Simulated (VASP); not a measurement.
# KNb3 (Pm-3m) in VASP: further runs

KNb3 is run at these levels: PBE; tasks: single point.

Everything below comes from runs of VASP 6.6.1. Logs are shortened: lines on timing, memory, paths and dates and some standing lists are left out, and cuts for length are marked.

### Step 1. The cell of the first run

It takes space group Pm-3m (No. 221, cubic). Conventional cell: a = 4.260 Å, b = 4.260 Å, c = 4.260 Å, α = 90.00°, β = 90.00°, γ = 90.00°. Within 4.0 Å of K (site symmetry m-3m) lie 12 Nb at 3.01 Å. Nb (site symmetry 4/mmm) has 4 K at 3.01 Å and 8 Nb at 3.01 Å within 4.0 Å.

The cell was generated, and may not be a known phase.

### Step 2. Single point, PBE

The input, INCAR:

```
PREC = Accurate ; ENCUT = 500
EDIFF = 1E-6 ; ISMEAR = 0
SIGMA = 0.1 ; LREAL = F
LASPH = T ; NELM = 120
ALGO = Normal ; ISIF = 2
LWAVE = F ; LCHARG = F
GGA = PE ; NBANDS = 32
GGA_COMPAT = F
```

The input, KPOINTS:

```
Automatic mesh
0
Gamma
  4 4 4
```

The input, POSCAR:

```
KNb3
1.0
    4.2595298900      0.0000000000      0.0000000000
    0.0000000000      4.2595298900      0.0000000000
    0.0000000000      0.0000000000      4.2595298900
K Nb
1 3
Direct
    0.0000000000      0.0000000000      0.0000000000
    0.0000000000      0.5000000000      0.5000000000
    0.5000000000      0.0000000000      0.5000000000
    0.5000000000      0.5000000000      0.0000000000
```

Potentials or basis: VASP PAW PBE potentials, release 64 (K_sv, Nb_sv).

Run with:

```sh
$ cat potpaw_PBE.64/K_sv/POTCAR potpaw_PBE.64/Nb_sv/POTCAR > POTCAR
$ mpirun -np 1 vasp_std > vasp.out
```

OUTCAR:

```text
PREC = Accurate
   ENCUT = 500
   EDIFF = 1E-6
   ISMEAR = 0
   LREAL = F
   LASPH = T
   NELM = 120
   ISIF = 2
   GGA = PE

 ion  position               nearest neighbor table
   1  0.000  0.000  0.000-   2 3.01   3 3.01   4 3.01   2 3.01   3 3.01   2 3.01   4 3.01   2 3.01
                             3 3.01   4 3.01   3 3.01   4 3.01
   2  0.000  0.500  0.500-   1 3.01   3 3.01   4 3.01   1 3.01   4 3.01   1 3.01   3 3.01   1 3.01
                             3 3.01   4 3.01   4 3.01   3 3.01
   3  0.500  0.000  0.500-   1 3.01   2 3.01   4 3.01   1 3.01   4 3.01   2 3.01   4 3.01   4 3.01
                             1 3.01   2 3.01   1 3.01   2 3.01
   4  0.500  0.500  0.000-   1 3.01   2 3.01   3 3.01   2 3.01   3 3.01   1 3.01   3 3.01   3 3.01
                             1 3.01   2 3.01   2 3.01   1 3.01

  LATTYP: Found a simple cubic cell.
 ALAT       =     4.2595298900

  Lattice vectors:

 A1 = (   4.2595298900,   0.0000000000,   0.0000000000)
 A2 = (   0.0000000000,   4.2595298900,   0.0000000000)
 A3 = (   0.0000000000,   0.0000000000,   4.2595298900)

Analysis of symmetry for initial positions (statically):
=====================================================================
 Subroutine PRICEL returns:
 Original cell was already a primitive cell.

 Routine SETGRP: Setting up the symmetry group for a
 simple cubic supercell.

 Subroutine GETGRP returns: Found 48 space group operations
 (whereof 48 operations were pure point group operations)
 out of a pool of 48 trial point group operations.

The static configuration has the point symmetry O_h .

Analysis of symmetry for dynamics (positions and initial velocities):
=====================================================================
 Subroutine PRICEL returns:
 Original cell was already a primitive cell.

 Routine SETGRP: Setting up the symmetry group for a
 simple cubic supercell.

 Subroutine GETGRP returns: Found 48 space group operations
 (whereof 48 operations were pure point group operations)
 out of a pool of 48 trial point group operations.

The dynamic configuration has the point symmetry O_h .

 Subroutine INISYM returns: Found 48 space group operations
 (whereof 48 operations are pure point group operations),
 and found     1 'primitive' translations

----------------------------------------------------------------------------------------

                                     Primitive cell

  volume of cell :      77.2832

  direct lattice vectors                    reciprocal lattice vectors
[... 78 lines left out ...]
   EDIFFG = 0.1E-04   stopping-criterion for IOM
   NSW    =      0    number of steps for IOM
   IBRION =     -1    ionic relax: 0-MD 1-quasi-New 2-CG
   NFREE  =      0    steps in history (QN), initial steepest desc. (CG)
   ISIF   =      2    stress and relaxation
   ISYM   =      2    0-nonsym 1-usesym 2-fastsym
   POTIM  = 0.5000    time-step for ionic-motion
   TEBEG  =    0.0;   TEEND  =   0.0 temperature during run
   PSTRESS=    0.0 pullay stress
   NELECT =      48.0000    total number of electrons
   NUPDOWN=      -1.0000    fix difference up-down
   EMIN   =  10.00;   EMAX   =-10.00  energy-range for DOS
   EFERMI =   0.00;   METHOD = LEGACY
   ISMEAR =     0;   SIGMA  =   0.10  broadening in eV -4-tet -1-fermi 0-gaus
   EFERMI_NEDOS =   21; number of points for ismear=-14 and -15
   IALGO  =     38    algorithm
   IMIX   =      4    mixing-type and parameters
     AMIX     =   0.40;   BMIX     =  1.00
     AMIX_MAG =   1.60;   BMIX_MAG =  1.00
  volume/ion in A,a.u.               =      19.32       130.38
  Fermi-wavevector in a.u.,A,eV,Ry     =   1.396776  2.639525 26.544755  1.950984
  Thomas-Fermi vector in A             =   2.520098
   LORBIT       =      0    0 simple, 1 ext, 2 COOP (PROOUT), +10 PAW based schemes
   GGA     = PE    functional components
   LHFCALC =     F    Hartree Fock is set to
   AEXX    =    0.0000 exact exchange contribution
   IVDW    =     0    specifies the selected vdW correction
   LEPSILON=     F    determine dielectric tensor
   LRPA    =     F    only Hartree local field effects (RPA)
 non-spin polarized calculation
 Gauss-broadening in eV      SIGMA  =   0.10
  energy-cutoff  :      500.00
  volume of cell :       77.28
 maximum number of plane-waves:      1984
 NGX is ok and might be reduce to    32

 number of electron      48.0000000 magnetization

 Free energy of the ion-electron system (eV)
  ---------------------------------------------------
  ext. energy  EPLUGINS =         0.00000000
  ---------------------------------------------------
  free energy    TOTEN  =       -25.47820532 eV

  energy without entropy =      -25.45794632  energy(sigma->0) =      -25.46807582

 E-fermi :   8.9624     XC(G=0): -11.6693

 val. band max:        8.9457533555   @ k =   0.2500   0.2500   0.2500
 cond. band min:       8.9809649955   @ k =   0.5000   0.2500   0.2500
 fundamental gap:      0.0352116400
 Fermi energy:         8.9624499551

 k-point     1 :       0.0000    0.0000    0.0000
  band No.  band energies     occupation
      1     -45.9245      2.00000
      2     -45.7522      2.00000
      3     -45.7522      2.00000
      4     -22.2805      2.00000
      5     -22.2805      2.00000
      6     -22.2805      2.00000
[... 339 lines left out ...]
     31      11.7201      0.00000
     32      11.7201      0.00000

------------------------ aborting loop because EDIFF is reached ----------------------------------------

  FORCE on cell =-STRESS in cart. coord.  units (eV):
  Direction    XX          YY          ZZ          XY          YZ          ZX
  --------------------------------------------------------------------------------------
  -------------------------------------------------------------------------------------
  Total        3.9251368      3.9251368      3.9251368     -0.0000000     -0.0000000      0.0000000
  in kB       81.3730086     81.3730086     81.3730086     -0.0000000     -0.0000000      0.0000000
  external PRESSURE =      81.3730086 kB  Pullay stress =       0.0000000 kB

 VOLUME and BASIS-vectors are now :
 -----------------------------------------------------------------------------
  energy-cutoff  :      500.00
  volume of cell :       77.28
      direct lattice vectors                 reciprocal lattice vectors
     4.259529890  0.000000000  0.000000000     0.234767692  0.000000000  0.000000000
     0.000000000  4.259529890  0.000000000     0.000000000  0.234767692  0.000000000
     0.000000000  0.000000000  4.259529890     0.000000000  0.000000000  0.234767692

 POSITION                                       TOTAL-FORCE (eV/Angst)
 -----------------------------------------------------------------------------------
      0.00000      0.00000      0.00000         0.000000      0.000000      0.000000
      0.00000      2.12976      2.12976         0.000000      0.000000      0.000000
      2.12976      0.00000      2.12976         0.000000      0.000000      0.000000
      2.12976      2.12976      0.00000         0.000000      0.000000      0.000000
 -----------------------------------------------------------------------------------
    total drift:                                0.000000     -0.000000     -0.000000

  FREE ENERGIE OF THE ION-ELECTRON SYSTEM (eV)
  ---------------------------------------------------
  free  energy   TOTEN  =       -25.4782053170 eV

  energy  without entropy=      -25.4579463209  energy(sigma->0) =      -25.46807582
```

Wall time 41 s (1 thread of Intel Xeon (Emerald Rapids), shared host); peak memory 0.17 GiB.

What came out:

```yaml
Free_energy: -25.4782 eV
Pressure: 8.1 GPa
Band_gap_on_the_k_mesh: zero (bands 24 and 25 overlap by 1.33 eV)
```

Levels at points of the mesh, in eV from the Fermi level:
```
           k point  band 21  band 22  band 23  band 24  band 25  band 26
(0.00, 0.00, 0.00)    -2.67    -2.67    -2.67     0.99     0.99     0.99
(0.50, 0.00, 0.00)    -1.54    -0.66    -0.66    -0.35    -0.35    -0.25
(0.50, 0.50, 0.00)    -0.81    -0.63    -0.63    -0.28    -0.28    -0.28
(0.50, 0.50, 0.50)    -0.30    -0.30    -0.30     0.87     0.87     0.87
```

Caveat: the k points lie up to 0.37 Å⁻¹ apart, too coarse for converged energies and pressures of a metal.

### Step 3. Single point, PBE, collinear spin

This run uses another cell than the first one, of 20.86 Å³/atom.

The input, INCAR:

```
PREC     = Accurate       # precision mode
ENCUT    = 500            # plane-wave cutoff, eV
EDIFF    = 1E-6           # SCF threshold, eV
ISMEAR   = 0              # smearing method
SIGMA    = 0.1            # smearing width, eV
LREAL    = False          # projectors in reciprocal space
LASPH    = True           # aspherical terms in the spheres
NELM     = 200            # most SCF steps
ALGO     = Normal         # electronic algorithm
ISIF     = 2              # what is computed and relaxed
LWAVE    = False          # write WAVECAR
LCHARG   = False          # write CHGCAR
ISPIN    = 2              # spin polarisation
MAGMOM   = 0 1 1 1        # initial moments
LORBIT   = 11             # projections on sites
LMAXMIX  = 4              # l up to which the mixer works
GGA      = PE             # functional
NBANDS   = 36             # bands
GGA_COMPAT= False
```

KPOINTS is that of step 2.

The input, POSCAR:

```
KNb3
1.0
    4.3697624990      0.0000000000      0.0000000000
    0.0000000000      4.3697624990      0.0000000000
    0.0000000000      0.0000000000      4.3697624990
K Nb
1 3
Direct
    0.0000000000      0.0000000000      0.0000000000
    0.0000000000      0.5000000000      0.5000000000
    0.5000000000      0.0000000000      0.5000000000
    0.5000000000      0.5000000000      0.0000000000
```

Potentials or basis: VASP PAW PBE potentials, release 64 (K_sv, Nb_sv).

Run with:

```sh
$ cat potpaw_PBE.64/K_sv/POTCAR potpaw_PBE.64/Nb_sv/POTCAR > POTCAR
$ mpirun -np 1 vasp_std > vasp.out
```

OUTCAR:

```text
PREC = Accurate
   ENCUT = 500
   EDIFF = 1E-6
   ISMEAR = 0
   LREAL = False
   LASPH = True
   NELM = 200
   ISIF = 2
   ISPIN = 2
   LORBIT = 11
   GGA = PE

 ion  position               nearest neighbor table
   1  0.000  0.000  0.000-   2 3.09   3 3.09   4 3.09   2 3.09   3 3.09   2 3.09   4 3.09   2 3.09
                             3 3.09   4 3.09   3 3.09   4 3.09
   2  0.000  0.500  0.500-   1 3.09   1 3.09   1 3.09   1 3.09
   3  0.500  0.000  0.500-   1 3.09   1 3.09   1 3.09   1 3.09
[... 995 lines left out ...]
  energy-cutoff  :      500.00
  volume of cell :       83.44
      direct lattice vectors                 reciprocal lattice vectors
     4.369762499  0.000000000  0.000000000     0.228845389  0.000000000  0.000000000
     0.000000000  4.369762499  0.000000000     0.000000000  0.228845389  0.000000000
     0.000000000  0.000000000  4.369762499     0.000000000  0.000000000  0.228845389

 POSITION                                       TOTAL-FORCE (eV/Angst)
 -----------------------------------------------------------------------------------
      0.00000      0.00000      0.00000         0.000000      0.000000      0.000000
      0.00000      2.18488      2.18488         0.000000      0.000000      0.000000
      2.18488      0.00000      2.18488         0.000000      0.000000      0.000000
      2.18488      2.18488      0.00000         0.000000      0.000000      0.000000
 -----------------------------------------------------------------------------------
    total drift:                                0.000000     -0.000000     -0.000000

  FREE ENERGIE OF THE ION-ELECTRON SYSTEM (eV)
  ---------------------------------------------------
  free  energy   TOTEN  =       -25.6307065794 eV

  energy  without entropy=      -25.6062102469  energy(sigma->0) =      -25.61845841

 total charge

# of ion       s       p       d       tot
------------------------------------------
    1        2.032   5.555   0.169   7.756
    2        2.208   5.955   2.439  10.602
    3        2.208   5.955   2.439  10.602
    4        2.208   5.955   2.439  10.602
--------------------------------------------------
tot          8.657  23.419   7.487  39.563

 magnetization (x)

# of ion       s       p       d       tot
------------------------------------------
    1        0.000  -0.000  -0.000  -0.000
    2       -0.000  -0.000  -0.000  -0.000
    3       -0.000  -0.000  -0.000  -0.000
    4       -0.000  -0.000  -0.000  -0.000
--------------------------------------------------
tot         -0.000  -0.000  -0.000  -0.000
```

OSZICAR:

```text
N       E                     dE             d eps       ncg     rms          rms(c)
DAV:   1     0.557375276576E+03    0.55738E+03   -0.24949E+04  1448   0.132E+03
DAV:   2     0.183195736299E+02   -0.53906E+03   -0.51587E+03  1668   0.525E+02
DAV:   3    -0.239707371617E+02   -0.42290E+02   -0.40520E+02  2616   0.106E+02
DAV:   4    -0.264275715778E+02   -0.24568E+01   -0.24114E+01  2264   0.241E+01
DAV:   5    -0.266141777761E+02   -0.18661E+00   -0.18613E+00  2484   0.597E+00    0.193E+01
DAV:   6    -0.256044092179E+02    0.10098E+01   -0.31432E+00  2008   0.115E+01    0.816E+00
DAV:   7    -0.255926273349E+02    0.11782E-01   -0.84984E-01  2192   0.498E+00    0.466E+00
DAV:   8    -0.256233178683E+02   -0.30691E-01   -0.66182E-02  2464   0.163E+00    0.249E+00
DAV:   9    -0.256296147653E+02   -0.62969E-02   -0.20493E-02  1940   0.941E-01    0.729E-01
DAV:  10    -0.256306735109E+02   -0.10587E-02   -0.62129E-03  2064   0.542E-01    0.234E-01
DAV:  11    -0.256306748771E+02   -0.13662E-05   -0.64333E-04  1900   0.179E-01    0.103E-01
DAV:  12    -0.256306944132E+02   -0.19536E-04   -0.12366E-04  2408   0.641E-02    0.405E-02
DAV:  13    -0.256307084348E+02   -0.14022E-04   -0.26726E-05  2072   0.438E-02    0.128E-02
DAV:  14    -0.256307070173E+02    0.14175E-05   -0.18496E-06  1216   0.998E-03    0.613E-03
DAV:  15    -0.256307065794E+02    0.43786E-06   -0.30613E-07   960   0.492E-03
   1 F= -.25630707E+02 E0= -.25618458E+02  d E =-.244963E-01  mag=     0.0002
```

It took 50 s on 1 thread of Intel Xeon 8481C, shared host; peak memory 0.21 GiB.

What came out:

| Item | Value |
| --- | --- |
| Free energy | -25.6307 eV |
| Pressure | 0.1 GPa |
| Band gap on the k mesh | zero (filled and empty bands overlap) |
| Net moment | 0.00 μB per cell |
| Valence electrons inside the program's atomic spheres | K 7.76; Nb 10.60 |

(Part 1 of 2 ends here.)

The gap in the log of VASP goes by the Fermi energy; the results here count the filled bands.